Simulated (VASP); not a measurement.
# AlCl5: single point with PBE

Crystal: AlCl5.

```
CELL_PARAMETERS angstrom
3.08113 1.77889 5.68058
-3.08113 1.77889 5.68058
0.00000 -3.55779 5.68058
ATOMIC_POSITIONS crystal
Al 0.50000 0.50000 0.50000
Cl 0.65895 0.34105 0.00000
Cl 0.00000 0.65895 0.34105
Cl 0.34105 0.00000 0.65895
Cl 0.16560 0.16560 0.16560
Cl 0.83440 0.83440 0.83440
```

The cell was generated, and may not be a known phase.

- Program: VASP 6.6.1
- Task: single point
- Functional: PBE
- Potentials or basis: VASP PAW PBE potentials, release 64 (Al, Cl)
- Cutoff: 500 eV
- k mesh: 3 × 3 × 3
- Occupations: gaussian, width 0.1 eV
- Spin: no spin polarisation

```yaml
Pressure: -5.0 GPa
Largest_force: 0.159 eV/Å
Band_gap_on_the_k_mesh: zero (bands 19 and 20 overlap by 0.20 eV)
```

Forces in eV/Å, atoms in the order of the input:
```
Al   0.000  0.000  0.000
Cl  -0.159  0.000  0.000
Cl   0.080 -0.138  0.000
Cl   0.080  0.138  0.000
Cl   0.000  0.000  0.047
Cl   0.000  0.000 -0.047
```

Stress tensor (GPa, compression positive):
```
-4.71  0.00  0.00
 0.00 -4.71  0.00
 0.00  0.00 -5.44
```

Levels at points of the mesh, in eV from the Fermi level:
```csv
k point,band 15,band 16,band 17,band 18,band 19,band 20,band 21,band 22,band 23,band 24
"(0.00, 0.00, 0.00)",-0.87,-0.18,-0.18,-0.06,0.19,0.19,0.22,4.50,4.50,5.08
```

Wall time 49 s on 1 thread of Intel Xeon 8481C, on a shared host, peak memory 0.33 GiB.

Caveat: the k points lie up to 0.41 Å⁻¹ apart.
